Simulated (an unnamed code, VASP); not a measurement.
One calculation of SiC, two programs

```
CELL_PARAMETERS angstrom
3.05847 0.00000 0.00000
-1.52923 2.64871 0.00000
0.00000 0.00000 10.01202
ATOMIC_POSITIONS crystal
Si 0.64600 0.29199 0.93784
Si 0.35400 0.70801 0.43784
Si 0.00903 0.01806 0.68790
Si 0.99097 0.98194 0.18790
C 0.67293 0.34587 0.74981
C 0.32707 0.65413 0.24981
C 0.02045 0.04091 0.50045
C 0.97955 0.95909 0.00045
```

Change from the starting cell: mode 5 frozen in at -0.110 Å, normal strain along y +0.0000.

Alike in both runs: task single point; functional LDA; k mesh 12 × 12 × 4; occupations gaussian, width 0.05 eV; no spin polarisation.

|  | VASP | unnamed code |
| --- | --- | --- |
| version | VASP 6.6.1 | unnamed code |
| potentials or method | VASP PAW LDA potentials, release 64 (Si, C) | scalar-relativistic, plane waves, PAW |
| plane-wave cutoff (eV) | 600 | 520 |
| valence electrons in the cell | 32 | 32 |

```csv
,VASP,unnamed code,unnamed code less VASP
gap on the k mesh at the Fermi level (eV),2.09,2.10,+0.010
least direct gap on the mesh (eV),3.26,3.28,+0.013
pressure (GPa),0.1,-0.1,-0.24
"traceless stress, the component that is largest in VASP (GPa)",-0.55,-0.55,+0.001
rms of the force components (eV/Å),0.139,0.139,+0.0001
```

The unnamed code warns that its potentials were made for another functional, while VASP's fit it. LDA's correlation is that of Perdew and Zunger in VASP and of Perdew and Wang (1992) in the unnamed code. Atom by atom the forces differ by 0.001 eV/Å (rms over components).

How long it took:

- unnamed code: 28 s of wall time on 2 threads of an Arm Neoverse N1, started by `dft run input.yaml --threads 2 --pin off --max-ram 4096MiB --backend cpu --events-out ev --progress --plain --runs-dir out`.

Each time is that of a single run on a host shared with other jobs, which can slow it. A time includes anything else that the run computed. The unnamed code was a development build.
